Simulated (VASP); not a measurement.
Here is a VASP 6.6.1 calculation.

INCAR

```
SYSTEM = Si
ALGO = Normal ; EDIFF = 1E-7
ENCUT = 520 ; GGA = CA
ISIF = 2 ; ISMEAR = 0
LASPH = .TRUE. ; LCHARG = .FALSE.
LREAL = .FALSE. ; LWAVE = .FALSE.
NBANDS = 16 ; NELM = 100
PREC = Accurate ; SIGMA = 0.05
```

File KPOINTS:

```
k-points
0
G
  10 10 6
  0 0 0
```

Contents of POSCAR:

```
Si
1.0
    0.0000000000     -2.7007989451     -2.7007989451
    0.0000000000      2.7007989451     -2.7007989451
    5.0234860379      0.0000000000      0.0000000000
Si
4
Direct
    0.5000000000      0.5000000000     -0.0122186067
    0.0000000000      0.0000000000      0.5122186067
    0.0000000000      0.5000000000      0.2500000000
    0.5000000000      0.0000000000      0.7500000000
```

Potentials or basis: VASP PAW LDA potentials, release 64 (Si).

Run with:

```console
$ cat potpaw_LDA.64/Si/POTCAR > POTCAR
$ mpirun -np 1 vasp_std > vasp.out
```

**Question.** Predict the largest force.

**Answer.** 1.113 eV/Å.

**Question.** Predict the pressure.

**Answer.** 8.1 GPa.

**Question.** Predict the band gap on the k mesh.

**Answer.** Zero (bands 8 and 9 overlap by 0.04 eV).

Forces in eV/Å, atoms in the order of the input:
```
Si   1.113  0.000  0.000
Si  -1.113  0.000  0.000
Si   0.000  0.000  0.000
Si   0.000  0.000  0.000
```

Caveat: the cell differs from its parent crystal (atoms displaced along a vibrational mode, the cell strained); the cell stands under pressure; semilocal functionals underestimate gaps, and a narrow one can read as zero; forces of over 1 eV/Å act on the atoms, so gaps and moduli don't describe the material at rest.

Time and hardware: the LDA single point behind this (4 atoms in its input) needed 36 s of wall time on one MPI rank of AMD EPYC 9R45 (Zen 5). The host was shared, so the time is rough.
